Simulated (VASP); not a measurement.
# CoSi2 (I4/mmm) in VASP: notebook

Runs on CoSi2. Level: PBE. Tasks: single point.

All numbers are computed with VASP 6.6.1; they aren't measurements. Logs are shortened: lines on timing, memory, paths and dates and some standing lists are left out, and cuts for length are marked.

## (1) The cell of the first run

It takes space group I4/mmm (No. 139, tetragonal). The conventional cell has a = 3.794 Å, b = 3.794 Å, c = 5.419 Å, α = 90.00°, β = 90.00°, γ = 90.00°. Co (site symmetry 4/mmm) has 8 Si at 2.33 Å within 3.1 Å. Within 3.1 Å of Si (site symmetry -4m2) lie 4 Co at 2.33 Å and 6 Si at 2.68 to 2.71 Å.

## (2) Single point, PBE, collinear spin, ferromagnetic start (zz strain of +1 %)

File INCAR:

```
ALGO     = Normal         # electronic algorithm
EDIFF    = 1E-6           # SCF threshold, eV
ENCUT    = 520            # plane-wave cutoff, eV
GGA      = PE             # functional
ISIF     = 2              # what is computed and relaxed
ISMEAR   = -1             # smearing method
ISPIN    = 2              # spin polarisation
LASPH    = True           # aspherical terms in the spheres
LCHARG   = False          # write CHGCAR
LMAXMIX  = 4              # l up to which the mixer works
LORBIT   = 11             # projections on sites
LREAL    = False          # projectors in reciprocal space
LWAVE    = False          # write WAVECAR
MAGMOM   = 2 0 0          # initial moments
NBANDS   = 20             # bands
NELM     = 150            # most SCF steps
PREC     = Accurate       # precision mode
SIGMA    = 0.05           # smearing width, eV
```

File KPOINTS:

```
k-points
0
Gamma
  11 11 11
```

File POSCAR:

```
CoSi2
1.0
    0.0000000000      2.6825000000      2.7093250000
    2.6825000000      0.0000000000      2.7093250000
    2.6825000000      2.6825000000      0.0000000000
Co Si
1 2
Direct
    0.0000000000      0.0000000000      0.0000000000
    0.2500000000      0.2500000000      0.2500000000
    0.7500000000      0.7500000000      0.7500000000
```

Potentials or basis: VASP PAW PBE potentials, release 64 (Co, Si).

The run is started by

```
cat potpaw_PBE.64/Co/POTCAR potpaw_PBE.64/Si/POTCAR > POTCAR
mpirun -np 1 vasp_std > vasp.out
```

OUTCAR:

```text
EDIFF = 1E-6
   ENCUT = 520
   GGA = PE
   ISIF = 2
   ISMEAR = -1
   ISPIN = 2
   LASPH = True
   LORBIT = 11
   LREAL = False
   NELM = 150
   PREC = Accurate

 ion  position               nearest neighbor table
   1  0.000  0.000  0.000-   3 2.33   2 2.33   3 2.33   2 2.33   3 2.33   3 2.33   2 2.33   2 2.33

   2  0.250  0.250  0.250-   1 2.33   1 2.33   1 2.33   1 2.33   3 2.68   3 2.68   3 2.68   3 2.68
                             3 2.71   3 2.71
   3  0.750  0.750  0.750-   1 2.33   1 2.33   1 2.33   1 2.33   2 2.68   2 2.68   2 2.68   2 2.68
                             2 2.71   2 2.71

  LATTYP: Found a body centered tetragonal cell.
 ALAT       =     3.7936278811
 C/A-ratio  =     1.4283556980

  Lattice vectors:

 A1 = (  -2.6825000000,   0.0000000000,   2.7093250000)
 A2 = (   2.6825000000,   0.0000000000,   2.7093250000)
 A3 = (   0.0000000000,   2.6825000000,  -2.7093250000)

Analysis of symmetry for initial positions (statically):
=====================================================================
 Subroutine PRICEL returns:
 Original cell was already a primitive cell.

 Routine SETGRP: Setting up the symmetry group for a
 body centered tetragonal supercell.

 Subroutine GETGRP returns: Found 16 space group operations
 (whereof 16 operations were pure point group operations)
 out of a pool of 16 trial point group operations.

The static configuration has the point symmetry D_4h.

Analysis of symmetry for dynamics (positions and initial velocities):
=====================================================================
 Subroutine PRICEL returns:
 Original cell was already a primitive cell.

 Routine SETGRP: Setting up the symmetry group for a
 body centered tetragonal supercell.

 Subroutine GETGRP returns: Found 16 space group operations
 (whereof 16 operations were pure point group operations)
 out of a pool of 16 trial point group operations.

The dynamic configuration has the point symmetry D_4h.

Analysis of structural, dynamic, and magnetic symmetry:
=====================================================================
 Subroutine PRICEL returns:
 Original cell was already a primitive cell.

 Routine SETGRP: Setting up the symmetry group for a
 body centered tetragonal supercell.

 Subroutine GETGRP returns: Found 16 space group operations
 (whereof 16 operations were pure point group operations)
 out of a pool of 16 trial point group operations.

The overall configuration has the point symmetry D_4h.

 Subroutine INISYM returns: Found 16 space group operations
 (whereof 16 operations are pure point group operations),
 and found     1 'primitive' translations

----------------------------------------------------------------------------------------

                                     Primitive cell

  volume of cell :      38.9916

  direct lattice vectors                    reciprocal lattice vectors
     0.000000000  2.682500000  2.709325000    -0.186393290  0.186393290  0.184547812
     2.682500000  0.000000000  2.709325000     0.186393290 -0.186393290  0.184547812
     2.682500000  2.682500000  0.000000000     0.186393290  0.186393290 -0.184547812

  length of vectors
     3.812643205  3.812643205  3.793627881     0.321780689  0.321780689  0.321780689

  position of ions in fractional coordinates (direct lattice)
     0.000000000  0.000000000  0.000000000
     0.250000000  0.250000000  0.250000000
     0.750000000  0.750000000  0.750000000

  ion indices of the primitive-cell ions
   primitive index   ion index
                 1           1
                 2           2
                 3           3

----------------------------------------------------------------------------------------

 KPOINTS: k-points

Automatic generation of k-mesh.
 Grid dimensions read from file:
 generate k-points for:   11   11   11

 Generating k-lattice:

  Cartesian coordinates                     Fractional coordinates (reciprocal lattice)
    -0.016944845  0.016944845  0.016777074     0.090909091  0.000000000  0.000000000
     0.016944845 -0.016944845  0.016777074     0.000000000  0.090909091  0.000000000
     0.016944845  0.016944845 -0.016777074    -0.000000000 -0.000000000  0.090909091

  Length of vectors
     0.029252790  0.029252790  0.029252790

  Shift w.r.t. Gamma in fractional coordinates (k-lattice)
     0.000000000  0.000000000  0.000000000

 Subroutine IBZKPT returns following result:
 ===========================================

 Found    126 irreducible k-points:

 Following reciprocal coordinates:
            Coordinates               Weight
  0.000000  0.000000  0.000000      1.000000
  0.090909  0.000000  0.000000      8.000000
  0.181818  0.000000  0.000000      8.000000
  0.272727  0.000000  0.000000      8.000000
  0.363636 -0.000000  0.000000      8.000000
  0.454545  0.000000  0.000000      8.000000
[... 16 lines left out ...]
 -0.272727  0.181818  0.000000      8.000000
 -0.181818  0.181818  0.000000      4.000000
 [... further k-points ...]
   k-points           NKPTS =    126   k-points in BZ     NKDIM =    126   number of bands    NBANDS=     20
   number of dos      NEDOS =    301   number of ions     NIONS =      3
   total plane-waves  NPLWV =  21952
   dimension x,y,z NGX =    28 NGY =   28 NGZ =   28
   dimension x,y,z NGXF=    56 NGYF=   56 NGZF=   56
   ions per type =               1   2
   NGX,Y,Z   is equivalent  to a cutoff of  12.21, 12.21, 12.27 a.u.
   NGXF,Y,Z  is equivalent  to a cutoff of  24.42, 24.42, 24.54 a.u.
 SYSTEM =  unknown system
   PREC   = accura    normal or accurate (medium, high low for compatibility)
   ISTART =      0    job   : 0-new  1-cont  2-samecut
   ICHARG =      2    charge: 1-file 2-atom 10-const
   ISPIN  =      2    spin polarized calculation?
   LNONCOLLINEAR =      F non collinear calculations
   LSORBIT =      F    spin-orbit coupling
   LASPH  =      T    aspherical Exc in radial PAW
   ENCUT  =  520.0 eV  38.22 Ry    6.18 a.u.   7.09  7.09  7.05*2*pi/ulx,y,z
   NELM   =    150;   NELMIN=  2; NELMDL= -5     # of ELM steps
   EDIFF  = 0.1E-05   stopping-criterion for ELM
   LREAL  =      F    real-space projection
   EDIFFG = 0.1E-04   stopping-criterion for IOM
   NSW    =      0    number of steps for IOM
   IBRION =     -1    ionic relax: 0-MD 1-quasi-New 2-CG
   NFREE  =      0    steps in history (QN), initial steepest desc. (CG)
   ISIF   =      2    stress and relaxation
   ISYM   =      2    0-nonsym 1-usesym 2-fastsym
   POTIM  = 0.5000    time-step for ionic-motion
   TEBEG  =    0.0;   TEEND  =   0.0 temperature during run
   PSTRESS=    0.0 pullay stress
   NELECT =      17.0000    total number of electrons
   NUPDOWN=      -1.0000    fix difference up-down
   EMIN   =  10.00;   EMAX   =-10.00  energy-range for DOS
   EFERMI =   0.00;   METHOD = LEGACY
   ISMEAR =    -1;   SIGMA  =   0.05  broadening in eV -4-tet -1-fermi 0-gaus
   EFERMI_NEDOS =   21; number of points for ismear=-14 and -15
   IALGO  =     38    algorithm
   IMIX   =      4    mixing-type and parameters
     AMIX     =   0.40;   BMIX     =  1.00
     AMIX_MAG =   1.60;   BMIX_MAG =  1.00
  volume/ion in A,a.u.               =      13.00        87.71
  Fermi-wavevector in a.u.,A,eV,Ry     =   1.241369  2.345848 20.966542  1.540997
  Thomas-Fermi vector in A             =   2.375770
   LORBIT       =     11    0 simple, 1 ext, 2 COOP (PROOUT), +10 PAW based schemes
   GGA     = PE    functional components
   LHFCALC =     F    Hartree Fock is set to
   AEXX    =    0.0000 exact exchange contribution
   IVDW    =     0    specifies the selected vdW correction
   LEPSILON=     F    determine dielectric tensor
   LRPA    =     F    only Hartree local field effects (RPA)
 spin polarized calculation
  energy-cutoff  :      520.00
  volume of cell :       38.99
 maximum number of plane-waves:      1060
   NGX = 15   NGY = 15   NGZ = 15

 number of electron      16.9999993 magnetization      -0.0009542

 number of electron      16.9999993 magnetization       0.0001815

 Free energy of the ion-electron system (eV)
  ---------------------------------------------------
  ext. energy  EPLUGINS =         0.00000000
  ---------------------------------------------------
  free energy    TOTEN  =       -19.29536637 eV

  energy without entropy =      -19.28687482  energy(sigma->0) =      -19.29112059

 E-fermi :   9.8865     XC(G=0): -11.6780

 val. band max:        9.8659178487   @ k =   0.3636   0.1818   0.0000
 cond. band min:       9.8909027279   @ k =  -0.2727   0.2727   0.0000
 fundamental gap:      0.0249848792
 Fermi energy:         9.8865439461

 spin component 1

 k-point     1 :       0.0000    0.0000    0.0000
  band No.  band energies     occupation
      1      -3.1177      1.00000
      2       5.8647      1.00000
      3       5.8647      1.00000
      4       5.9133      1.00000
      5       8.0094      1.00000
      6       8.0553      1.00000
[... 12 lines left out ...]
     19      20.3745      0.00000
[... 513 lines left out ...]
      4       6.5069      1.00000
      5       7.4555      1.00000
      6       8.1360      1.00000
[... 12 lines left out ...]
     19      24.0656      0.00000
     20      25.9185      0.00000

 [... further k-points ...]

 spin component 2

 k-point     1 :       0.0000    0.0000    0.0000
  band No.  band energies     occupation
      1      -3.1177      1.00000
      2       5.8647      1.00000
      3       5.8647      1.00000
      4       5.9132      1.00000
      5       8.0094      1.00000
      6       8.0554      1.00000
[... 12 lines left out ...]
     19      20.3750      0.00000
[... 513 lines left out ...]
      4       6.5068      1.00000
      5       7.4556      1.00000
      6       8.1360      1.00000
[... 12 lines left out ...]
     19      24.0656      0.00000
     20      25.9187      0.00000

 [... further k-points ...]

------------------------ aborting loop because EDIFF is reached ----------------------------------------

  FORCE on cell =-STRESS in cart. coord.  units (eV):
  Direction    XX          YY          ZZ          XY          YZ          ZX
  --------------------------------------------------------------------------------------
  -------------------------------------------------------------------------------------
  Total       -0.5087007     -0.5087007     -0.7221428      0.0000000      0.0000000      0.0000000
  in kB      -20.9026983    -20.9026983    -29.6731141      0.0000000      0.0000000      0.0000000
  external PRESSURE =     -23.8261702 kB  Pullay stress =       0.0000000 kB

 VOLUME and BASIS-vectors are now :
 -----------------------------------------------------------------------------
  energy-cutoff  :      520.00
  volume of cell :       38.99
      direct lattice vectors                 reciprocal lattice vectors
     0.000000000  2.682500000  2.709325000    -0.186393290  0.186393290  0.184547812
     2.682500000  0.000000000  2.709325000     0.186393290 -0.186393290  0.184547812
     2.682500000  2.682500000  0.000000000     0.186393290  0.186393290 -0.184547812

 POSITION                                       TOTAL-FORCE (eV/Angst)
 -----------------------------------------------------------------------------------
      0.00000      0.00000      0.00000        -0.000000      0.000000     -0.000000
      1.34125      1.34125      1.35466        -0.000000     -0.000000     -0.000000
      4.02375      4.02375      4.06399         0.000000      0.000000      0.000000
 -----------------------------------------------------------------------------------
    total drift:                               -0.000000     -0.000000      0.000000

  FREE ENERGIE OF THE ION-ELECTRON SYSTEM (eV)
  ---------------------------------------------------
  free  energy   TOTEN  =       -19.2953663678 eV

  energy  without entropy=      -19.2868748212  energy(sigma->0) =      -19.29112059

 total charge

# of ion       s       p       d       tot
------------------------------------------
    1        0.533   0.702   7.579   8.814
    2        0.717   0.864   0.000   1.581
    3        0.717   0.864   0.000   1.581
--------------------------------------------------
tot          1.967   2.429   7.579  11.975

 magnetization (x)

# of ion       s       p       d       tot
------------------------------------------
    1        0.000   0.000   0.000   0.000
    2        0.000  -0.000   0.000  -0.000
    3        0.000  -0.000   0.000  -0.000
--------------------------------------------------
tot          0.000  -0.000   0.000   0.000
```

It took 2.9 min on 1 thread of Intel Xeon Platinum 8375C at 2.90GHz (Ice Lake), shared host; peak memory 0.28 GiB.

What came out:

- Free energy: -19.2954 eV
- Pressure: -2.4 GPa
- Net moment: 0.00 μB per cell
- Valence electrons inside the program's atomic spheres: Co 8.81; Si 1.58

Stress tensor (GPa, compression positive):
```
-2.09  0.00  0.00
 0.00 -2.09  0.00
 0.00  0.00 -2.97
```

Levels at points of the mesh, in eV from the Fermi level:
Spin up:
```csv
k point,band 7,band 8,band 9,band 10,band 11,band 12
"(0.00, 0.00, 0.00)",0.62,3.31,3.31,3.37,3.44,3.49
```
Spin down:
```
           k point  band 6  band 7  band 8  band 9  band 10  band 11  band 12  band 13
(0.00, 0.00, 0.00)   -1.83    0.62    3.31    3.31     3.37     3.44     3.49     3.49
```

Caveat: the cell differs from its parent crystal (zz strain of +1 %); the moments typed at the start vanished in this run.

## (3) Single point, PBE, collinear spin, ferromagnetic start (zz strain of +1 %)

INCAR is that of step 2.

KPOINTS is that of step 2.

POSCAR is that of step 2.

Potentials or basis: VASP PAW PBE potentials, release 64 (Co, Si).

The run is started by

```
cat potpaw_PBE.64/Co/POTCAR potpaw_PBE.64/Si/POTCAR > POTCAR
mpirun -np 1 vasp_std > vasp.out
```

Run time: 1.8 min. Hardware: 1 thread of AMD EPYC 9R45 (Zen 5), shared host; peak memory 0.25 GiB.

Results (log left out):

```
Free energy                                           : -19.2954 eV
Pressure                                              : -2.4 GPa
Net moment                                            : 0.00 μB per cell
Valence electrons inside the program's atomic spheres : Co 8.81; Si 1.58
```

Stress tensor (GPa, compression positive):
```
-2.09  0.00  0.00
 0.00 -2.09  0.00
 0.00  0.00 -2.97
```

Levels at points of the mesh, in eV from the Fermi level:
Spin up:
```tsv
k point	band 6	band 7	band 8	band 9	band 10	band 11	band 12	band 13
(0.00, 0.00, 0.00)	-1.83	0.62	3.31	3.31	3.37	3.44	3.49	3.49
```
Spin down:
```
           k point  band 5  band 6  band 7  band 8  band 9  band 10  band 11  band 12  band 13  band 14
(0.00, 0.00, 0.00)   -1.88   -1.83    0.62    3.31    3.31     3.37     3.44     3.49     3.49     5.39
```

Caveat: the cell differs from its parent crystal (zz strain of +1 %); the moments typed at the start vanished in this run.
